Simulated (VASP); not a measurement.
# CaGe4N (P6/mmm) in VASP: further runs, part 2 of 2

VASP 6.6.1. Earlier steps stand in the parts before.

**4. Relaxation of cell and atoms, PBE**

This run uses another cell than the first one, of 19.09 Å³/atom.

INCAR reads:

```
PREC = Accurate ; ENCUT = 600
EDIFF = 1E-6 ; ISMEAR = 0
SIGMA = 0.1 ; LREAL = False
LASPH = True ; NELM = 100
ALGO = Normal ; ISIF = 3
LWAVE = False ; LCHARG = False
GGA = PE ; IBRION = 2
NSW = 90 ; EDIFFG = -0.04
```

KPOINTS reads:

```
Automatic mesh
0
Gamma
  6 6 2
```

POSCAR reads:

```
CaGe4N
1.0
    4.0693000000      0.0000000000      0.0000000000
   -2.0346500000      3.5241171800      0.0000000000
    0.0000000000      0.0000000000      7.9884069100
Ca Ge N
1 4 1
Direct
    0.0000000000      0.0000000000      0.0000000000
    0.3333333300      0.6666666700      0.0000000000
    0.6666666700      0.3333333300      0.0000000000
    0.3333333300      0.6666666700      0.5000000000
    0.6666666700      0.3333333300      0.5000000000
    0.0000000000      0.0000000000      0.5000000000
```

Potentials or basis: VASP PAW PBE potentials, release 64 (Ca_sv, Ge_d, N).

The run is started by

```console
> cat potpaw_PBE.64/Ca_sv/POTCAR potpaw_PBE.64/Ge_d/POTCAR potpaw_PBE.64/N/POTCAR > POTCAR
> mpirun -np 1 vasp_std > vasp.out
```

OUTCAR:

```text
PREC = Accurate
   ENCUT = 600
   EDIFF = 1E-6
   ISMEAR = 0
   LREAL = False
   LASPH = True
   NELM = 100
   ISIF = 3
   GGA = PE
   IBRION = 2
   NSW = 90
   EDIFFG = -0.04

 ion  position               nearest neighbor table
   1  0.000  0.000  0.000-   2 2.35   3 2.35   3 2.35   2 2.35   3 2.35   2 2.35
   2  0.333  0.667  0.000-   1 2.35   3 2.35   3 2.35   1 2.35   1 2.35   3 2.35
   3  0.667  0.333  0.000-   1 2.35   2 2.35   2 2.35   1 2.35   1 2.35   2 2.35
   4  0.333  0.667  0.500-   6 2.35   5 2.35   5 2.35   6 2.35   6 2.35   5 2.35
   5  0.667  0.333  0.500-   6 2.35   4 2.35   4 2.35   6 2.35   6 2.35   4 2.35
   6  0.000  0.000  0.500-   4 2.35   5 2.35   5 2.35   4 2.35   5 2.35   4 2.35

  LATTYP: Found a hexagonal cell.
 ALAT       =     4.0693000000
 C/A-ratio  =     1.9630911729

  Lattice vectors:

 A1 = (   4.0693000000,   0.0000000000,   0.0000000000)
 A2 = (  -2.0346500000,   3.5241171800,   0.0000000000)
 A3 = (   0.0000000000,   0.0000000000,   7.9884069100)

Analysis of symmetry for initial positions (statically):
=====================================================================
 Subroutine PRICEL returns:
 Original cell was already a primitive cell.

 Routine SETGRP: Setting up the symmetry group for a
 hexagonal supercell.

 Subroutine GETGRP returns: Found 24 space group operations
 (whereof 24 operations were pure point group operations)
 out of a pool of 24 trial point group operations.

The static configuration has the point symmetry D_6h.

Analysis of symmetry for dynamics (positions and initial velocities):
=====================================================================
 Subroutine PRICEL returns:
 Original cell was already a primitive cell.

 Routine SETGRP: Setting up the symmetry group for a
 hexagonal supercell.

 Subroutine GETGRP returns: Found 24 space group operations
 (whereof 24 operations were pure point group operations)
 out of a pool of 24 trial point group operations.

The dynamic configuration has the point symmetry D_6h.

 Subroutine INISYM returns: Found 24 space group operations
 (whereof 24 operations are pure point group operations),
 and found     1 'primitive' translations

----------------------------------------------------------------------------------------

                                     Primitive cell

  volume of cell :     114.5593

  direct lattice vectors                    reciprocal lattice vectors
     4.069300000  0.000000000  0.000000000     0.245742511  0.141879505  0.000000000
    -2.034650000  3.524117180  0.000000000     0.000000000  0.283759009  0.000000000
     0.000000000  0.000000000  7.988406910     0.000000000  0.000000000  0.125181405

  length of vectors
     4.069300000  4.069300004  7.988406910     0.283759010  0.283759009  0.125181405

  position of ions in fractional coordinates (direct lattice)
     0.000000000  0.000000000  0.000000000
     0.333333330  0.666666670  0.000000000
     0.666666670  0.333333330  0.000000000
     0.333333330  0.666666670  0.500000000
     0.666666670  0.333333330  0.500000000
     0.000000000  0.000000000  0.500000000

  ion indices of the primitive-cell ions
   primitive index   ion index
                 1           1
[... 52 lines left out ...]
   dimension x,y,z NGXF=    72 NGYF=   72 NGZF=  128
   ions per type =               1   4   1
   NGX,Y,Z   is equivalent  to a cutoff of  14.71, 14.71, 13.32 a.u.
   NGXF,Y,Z  is equivalent  to a cutoff of  29.41, 29.41, 26.64 a.u.
 SYSTEM =  unknown system
   PREC   = accura    normal or accurate (medium, high low for compatibility)
   ISTART =      0    job   : 0-new  1-cont  2-samecut
   ICHARG =      2    charge: 1-file 2-atom 10-const
   ISPIN  =      1    spin polarized calculation?
   LNONCOLLINEAR =      F non collinear calculations
   LSORBIT =      F    spin-orbit coupling
   LASPH  =      T    aspherical Exc in radial PAW
   ENCUT  =  600.0 eV  44.10 Ry    6.64 a.u.   8.13  8.13 15.95*2*pi/ulx,y,z
   NELM   =    100;   NELMIN=  2; NELMDL= -5     # of ELM steps
   EDIFF  = 0.1E-05   stopping-criterion for ELM
   LREAL  =      F    real-space projection
   EDIFFG = -.4E-01   stopping-criterion for IOM
   NSW    =     90    number of steps for IOM
   IBRION =      2    ionic relax: 0-MD 1-quasi-New 2-CG
   NFREE  =      1    steps in history (QN), initial steepest desc. (CG)
   ISIF   =      3    stress and relaxation
   ISYM   =      2    0-nonsym 1-usesym 2-fastsym
   POTIM  = 0.5000    time-step for ionic-motion
   TEBEG  =    0.0;   TEEND  =   0.0 temperature during run
   PSTRESS=    0.0 pullay stress
   NELECT =      71.0000    total number of electrons
   NUPDOWN=      -1.0000    fix difference up-down
   EMIN   =  10.00;   EMAX   =-10.00  energy-range for DOS
   EFERMI =   0.00;   METHOD = LEGACY
   ISMEAR =     0;   SIGMA  =   0.10  broadening in eV -4-tet -1-fermi 0-gaus
   EFERMI_NEDOS =   21; number of points for ismear=-14 and -15
   IALGO  =     38    algorithm
   IMIX   =      4    mixing-type and parameters
     AMIX     =   0.40;   BMIX     =  1.00
     AMIX_MAG =   1.60;   BMIX_MAG =  1.00
  volume/ion in A,a.u.               =      19.09       128.85
  Fermi-wavevector in a.u.,A,eV,Ry     =   1.395782  2.637645 26.506964  1.948207
  Thomas-Fermi vector in A             =   2.519200
   LORBIT       =      0    0 simple, 1 ext, 2 COOP (PROOUT), +10 PAW based schemes
   GGA     = PE    functional components
   LHFCALC =     F    Hartree Fock is set to
   AEXX    =    0.0000 exact exchange contribution
   IVDW    =     0    specifies the selected vdW correction
   LEPSILON=     F    determine dielectric tensor
   LRPA    =     F    only Hartree local field effects (RPA)
 conjugate gradient relaxation of ions
 non-spin polarized calculation
 Gauss-broadening in eV      SIGMA  =   0.10
  energy-cutoff  :      600.00
  volume of cell :      114.56
 maximum number of plane-waves:      3848
 NGX is ok and might be reduce to    36

--------------------------------------- Ionic step        1  -------------------------------------------

 number of electron      70.9999989 magnetization

 Free energy of the ion-electron system (eV)
  ---------------------------------------------------
  ext. energy  EPLUGINS =         0.00000000
  ---------------------------------------------------
  free energy    TOTEN  =       -16.45099927 eV

  energy without entropy =      -16.42652050  energy(sigma->0) =      -16.43875989

------------------------ aborting loop because EDIFF is reached ----------------------------------------

  FORCE on cell =-STRESS in cart. coord.  units (eV):
  Direction    XX          YY          ZZ          XY          YZ          ZX
  --------------------------------------------------------------------------------------
  -------------------------------------------------------------------------------------
  Total       40.7647977     40.7647978     -2.6825632     -0.0000000     -0.0000000     -0.0000000
  in kB      570.1191723    570.1191737    -37.5171909     -0.0000000     -0.0000000     -0.0000000
  external PRESSURE =     367.5737184 kB  Pullay stress =       0.0000000 kB
[... 101 lines left out ...]
  FREE ENERGIE OF THE ION-ELECTRON SYSTEM (eV)
  ---------------------------------------------------
  free  energy   TOTEN  =       -22.0623570827 eV

  energy  without entropy=      -22.0361956443  energy(sigma->0) =      -22.04927636

 E-fermi :   3.8041     XC(G=0):  -9.8041

 val. band max:        3.7922049938   @ k =   0.3333   0.1667   0.0000
 cond. band min:       3.8096442466   @ k =   0.3333   0.3333   0.5000
 fundamental gap:      0.0174392528
 Fermi energy:         3.8041069538

 k-point     1 :       0.0000    0.0000    0.0000
  band No.  band energies     occupation
      1     -37.0629      2.00000
      2     -21.1149      2.00000
      3     -21.0861      2.00000
      4     -21.0861      2.00000
      5     -21.0677      2.00000
      6     -21.0676      2.00000
[... 619 lines left out ...]
     41       7.6001      0.00000
     42       8.3518      0.00000

[... ionic steps 4 to 17 ...]

--------------------------------------- Ionic step       18  -------------------------------------------

 number of electron      70.9999927 magnetization

------------------------ aborting loop because EDIFF is reached ----------------------------------------
[... 75 lines left out ...]
--------------------------------------- Ionic step       20  -------------------------------------------

 number of electron      70.9999932 magnetization

 Free energy of the ion-electron system (eV)
  ---------------------------------------------------
  ext. energy  EPLUGINS =         0.00000000
  ---------------------------------------------------
  free energy    TOTEN  =       -26.01061138 eV

  energy without entropy =      -26.00436112  energy(sigma->0) =      -26.00748625

 E-fermi :   5.1550     XC(G=0): -10.5434

 val. band max:        5.1517474114   @ k =   0.3333   0.3333   0.5000
 cond. band min:       5.1898328442   @ k =   0.3333   0.3333   0.0000
 fundamental gap:      0.0380854328
 Fermi energy:         5.1549921343

 k-point     1 :       0.0000    0.0000    0.0000
  band No.  band energies     occupation
      1     -34.9755      2.00000
      2     -20.0326      2.00000
      3     -20.0074      2.00000
      4     -19.8738      2.00000
      5     -19.8738      2.00000
      6     -19.8499      2.00000
[... 652 lines left out ...]
  FREE ENERGIE OF THE ION-ELECTRON SYSTEM (eV)
  ---------------------------------------------------
  free  energy   TOTEN  =       -26.0106113772 eV

  energy  without entropy=      -26.0043611186  energy(sigma->0) =      -26.00748625

 reached required accuracy - stopping structural energy minimisation
```

CONTCAR:

```text
CaGe4N
   1.00000000000000
     5.2017719720279159    0.0000000000000000   -0.0000000000000000
    -2.6008859860139579    4.5048666808397355    0.0000000000000000
     0.0000000000000000   -0.0000000000000000    4.9208096978796103
  Ca              Ge              N
     1     4     1
Direct
     0.0000000000000000    0.0000000000000000    0.0000000000000000
     0.3333333300000021    0.6666666699999979    0.0000000000000000
     0.6666666699999979    0.3333333300000021    0.0000000000000000
     0.3333333300000021    0.6666666699999979    0.5000000000000000
     0.6666666699999979    0.3333333300000021    0.5000000000000000
     0.0000000000000000    0.0000000000000000    0.5000000000000000

  0.00000000E+00  0.00000000E+00  0.00000000E+00
  0.00000000E+00  0.00000000E+00  0.00000000E+00
  0.00000000E+00  0.00000000E+00  0.00000000E+00
  0.00000000E+00  0.00000000E+00  0.00000000E+00
  0.00000000E+00  0.00000000E+00  0.00000000E+00
  0.00000000E+00  0.00000000E+00  0.00000000E+00
```

Run time: 29 min. Hardware: 1 thread of Oxide Virtual Turin-like, shared host; peak memory 0.3 GiB.

Results:

```yaml
Free_energy: -26.0106 eV
Relaxed_volume: 19.22 Å³/atom
Relaxed_cell: a = 5.202 Å, b = 5.202 Å, c = 4.921 Å, α = 90.00°, β = 90.00°, γ = 120.00°
Space_group_after_relaxing_to_0.1_Å: P6/mmm (No. 191)
Energy_gained_by_relaxing: 1593.3 meV/atom
Ionic_steps: 20
Pressure_after_relaxing: 0.1 GPa
Band_gap_on_the_k_mesh: zero (an odd number of electrons rules out a gap without spin polarisation)
```

Step by step:
| step | energy change (eV) | largest force (eV/Å) | pressure (GPa) | volume (Å³) |
| --- | --- | --- | --- | --- |
| 1 | 0.0000 | 0.0000 | 36.76 | 114.56 |
| 2 | -4.0628 | 0.0000 | -8.75 | 197.61 |
| 3 | -5.6114 | 0.0000 | -1.39 | 157.03 |
| 4 | -5.6162 | 0.0000 | -2.25 | 159.66 |
| 5 | -5.6170 | 0.0000 | -2.02 | 158.69 |
| 6 | -5.8700 | 0.0000 | -2.24 | 152.53 |
| 7 | -6.9298 | 0.0000 | -3.11 | 133.81 |
| 8 | -8.4098 | 0.0000 | 21.00 | 95.28 |
| 9 | -7.7198 | 0.0000 | -2.59 | 122.55 |
| 10 | -8.7914 | 0.0000 | 2.00 | 109.01 |
| 11 | -9.1045 | 0.0000 | 8.21 | 102.16 |
| 12 | -9.1616 | 0.0000 | 10.03 | 101.70 |
| 13 | -9.1620 | 0.0000 | 9.92 | 101.72 |
| 14 | -9.2874 | 0.0000 | 7.95 | 103.89 |
| 15 | -9.5142 | 0.0000 | 2.88 | 110.58 |
| 16 | -9.4476 | 0.0000 | -3.91 | 124.73 |
| 17 | -9.5590 | 0.0000 | -0.45 | 116.36 |
| 18 | -9.5596 | 0.0000 | -0.27 | 115.77 |
| 19 | -9.5593 | 0.0000 | -0.02 | 115.32 |
| 20 | -9.5596 | 0.0000 | 0.14 | 115.31 |

Final structure:
```cif
data_structure
_symmetry_space_group_name_H-M 'P 1'
_symmetry_Int_Tables_number 1
_cell_length_a 5.2018
_cell_length_b 5.2018
_cell_length_c 4.9208
_cell_angle_alpha 90.000
_cell_angle_beta 90.000
_cell_angle_gamma 120.000
_cell_volume 115.31
loop_
_atom_site_label
_atom_site_type_symbol
_atom_site_fract_x
_atom_site_fract_y
_atom_site_fract_z
_atom_site_occupancy
Ca1 Ca 0.00000 0.00000 0.00000 1
Ge1 Ge 0.33333 0.66667 0.00000 1
Ge2 Ge 0.66667 0.33333 0.00000 1
Ge3 Ge 0.33333 0.66667 0.50000 1
Ge4 Ge 0.66667 0.33333 0.50000 1
N1 N 0.00000 0.00000 0.50000 1
```

Levels at points of the mesh, in eV from the Fermi level:
| k point | band 32 | band 33 | band 34 | band 35 | band 36 | band 37 | band 38 | band 39 | band 40 | band 41 |
| --- | --- | --- | --- | --- | --- | --- | --- | --- | --- | --- |
| (0.00, 0.00, 0.00) | -2.39 | -2.30 | -2.13 | -2.13 | -0.16 | 0.53 | 0.53 | 1.55 | 1.55 | 3.65 |
| (0.50, 0.00, 0.00) | -3.55 | -2.59 | -0.95 | -0.51 | -0.43 | 0.86 | 1.47 | 1.66 | 2.10 | 2.86 |
| (0.00, 0.00, 0.50) | -2.05 | -2.05 | -1.81 | -1.81 | -1.58 | 0.99 | 0.99 | 2.09 | 2.16 | 4.13 |
| (0.50, 0.00, 0.50) | -2.46 | -0.97 | -0.59 | -0.21 | 0.93 | 1.42 | 1.88 | 2.53 | 3.30 | 3.30 |

Caveat: the k points lie up to 0.64 Å⁻¹ apart in the final cell, too coarse for converged energies and pressures of a metal; a cell axis changed by over 15 % at a fixed basis, so the end point is rough; an odd number of electrons without spin polarisation forces a metal; a magnetic or distorted state may lie lower.

**5. Single point, PBE**

This run uses another cell than the first one, of 18.88 Å³/atom.

INCAR reads:

```
SYSTEM = CaGe4N
ALGO = Fast ; EDIFF = 1E-6
ENCUT = 520 ; GGA = PE
ISIF = 2 ; ISMEAR = 0
LASPH = .TRUE. ; LCHARG = .TRUE.
LELF = .TRUE. ; LREAL = .FALSE.
LVHAR = .TRUE. ; LWAVE = .FALSE.
NBANDS = 44 ; NELM = 100
PREC = Accurate ; SIGMA = 0.1
```

KPOINTS reads:

```
k-points
0
G
  12 12 8
  0 0 0
```

POSCAR reads:

```
CaGe4N
1.0
    5.0186282803      0.0000000000      0.0000000000
   -2.5093141401      4.3462595829      0.0000000000
    0.0000000000      0.0000000000      5.1942354271
Ca Ge N
1 4 1
Direct
    0.0000000000      0.0000000000      0.0000000000
    0.3333333333      0.6666666667      0.0000000000
    0.6666666667      0.3333333333      0.0000000000
    0.3333333333      0.6666666667      0.5000000000
    0.6666666667      0.3333333333      0.5000000000
    0.0000000000      0.0000000000      0.5000000000
```

The run is started by

```console
> cat potpaw_PBE.64/Ca_sv/POTCAR potpaw_PBE.64/Ge_d/POTCAR potpaw_PBE.64/N/POTCAR > POTCAR
> mpirun -np 1 vasp_std > vasp.out
```

Wall time 47 min (1 thread of Oxide Virtual Turin-like, shared host); peak memory 0.5 GiB.

It converged, with:

| Quantity | Value |
| --- | --- |
| Free energy | -25.4014 eV |
| Pressure | 0.0 GPa |
| Band gap on the k mesh | zero (an odd number of electrons rules out a gap without spin polarisation) |

Levels at points of the mesh, in eV from the Fermi level:
```
           k point  band 34  band 35  band 36  band 37  band 38  band 39
(0.00, 0.00, 0.00)    -2.12    -1.39    -0.27     0.07     0.07     1.89
(0.50, 0.00, 0.00)    -1.32    -0.69    -0.18     1.26     1.71     2.08
(0.00, 0.00, 0.50)    -1.69    -1.60    -1.60     1.16     1.44     1.44
(0.50, 0.00, 0.50)    -0.41     0.39     1.22     1.55     1.68     1.91
```

Caveat: an odd number of electrons without spin polarisation forces a metal; a magnetic or distorted state may lie lower.

**6. Overview**

| task | cell | k mesh | cutoff (eV) | gap on the mesh (eV) | pressure (GPa) | relaxed volume (Å³/atom) |
| --- | --- | --- | --- | --- | --- | --- |
| single point | a = 5.236, b = 5.236, c = 4.910 Å, angles 90.0, 90.0, 120.0°, 6 atoms | 6 × 6 × 2 | 520 | none | 0.2 | - |
| relaxation of cell and atoms | relaxed from a = 5.236, b = 5.236, c = 4.910 Å, angles 90.0, 90.0, 120.0°, 6 atoms | 6 × 6 × 4 | 600 | none | 0.0 | 18.89 |
| relaxation of cell and atoms | relaxed from a = 4.069, b = 4.069, c = 7.988 Å, angles 90.0, 90.0, 120.0°, 6 atoms | 6 × 6 × 2 | 600 | none | 0.1 | 19.22 |
| single point | a = 5.019, b = 5.019, c = 5.194 Å, angles 90.0, 90.0, 120.0°, 6 atoms | 12 × 12 × 8 | 520 | none | 0.0 | - |

Alike in all rows: level PBE; potentials or basis VASP PAW PBE potentials, release 64 (Ca_sv, Ge_d, N); no spin polarisation; smearing gaussian 0.1 eV.

Caveats: some runs use coarse meshes; an odd number of electrons without spin polarisation forces a metal; a magnetic or distorted state may lie lower; a cell axis changed by over 15 % at a fixed basis, so the end point is rough (at least some runs).

Total energies depend on the potentials used, so only differences within one code and one set of settings carry meaning.

The gap in the log of VASP goes by the Fermi energy; the results here count the filled bands.